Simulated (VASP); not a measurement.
Input of a VASP 6.6.1 run:

Contents of INCAR:

```
SYSTEM = TaS2
PREC = Accurate
ENCUT = 400
EDIFF = 1E-6
ISMEAR = 0
SIGMA = 0.1
LREAL = .False.
LASPH = .True.
NELM = 120
ALGO = Normal
ISIF = 2
LWAVE = .False.
LCHARG = .False.
LDIPOL = .True.
IDIPOL = 3
DIPOL = 0.5 0.5 0.500
GGA = PE
IVDW = 12
NBANDS = 18
GGA_COMPAT = .False.
NELMDL = -8
```

Contents of KPOINTS:

```
Automatic mesh
0
Gamma
  15 15 1
  0 0 0
```

File POSCAR:

```
TaS2
1.0
    3.4780000000      0.0000000000      0.0000000000
   -1.7390000000      3.0120363544      0.0000000000
    0.0000000000      0.0000000000     32.0000000000
Ta S
1 2
Direct
    0.0000000000      0.0000000000      0.5000000000
    0.3333333333      0.6666666667      0.5456875000
    0.6666666667      0.3333333333      0.4543125000
```

Potentials or basis: VASP PAW PBE potentials, release 64 (Ta_pv, S).

Run with:

```sh
$ cat potpaw_PBE.64/Ta_pv/POTCAR potpaw_PBE.64/S/POTCAR > POTCAR
$ mpirun -np 1 vasp_std > vasp.out
```

Question: What does it give for the largest force?

Answer: 0.326 eV/Å.

Question: What does it give for the dispersion energy per atom?

Answer: -0.267 eV.

Forces on the atoms (eV/Å):
```
Ta   0.000  0.000  0.000
S    0.000  0.000  0.326
S    0.000  0.000 -0.326
```

Caveat: an odd number of electrons without spin polarisation forces a metal; a magnetic or distorted state may lie lower.

Timing: the PBE+D3(BJ) single point behind this (3 atoms in its input) needed 4.1 min on one MPI rank of Intel Xeon (Emerald Rapids). The host was shared with other jobs, which can slow a run.
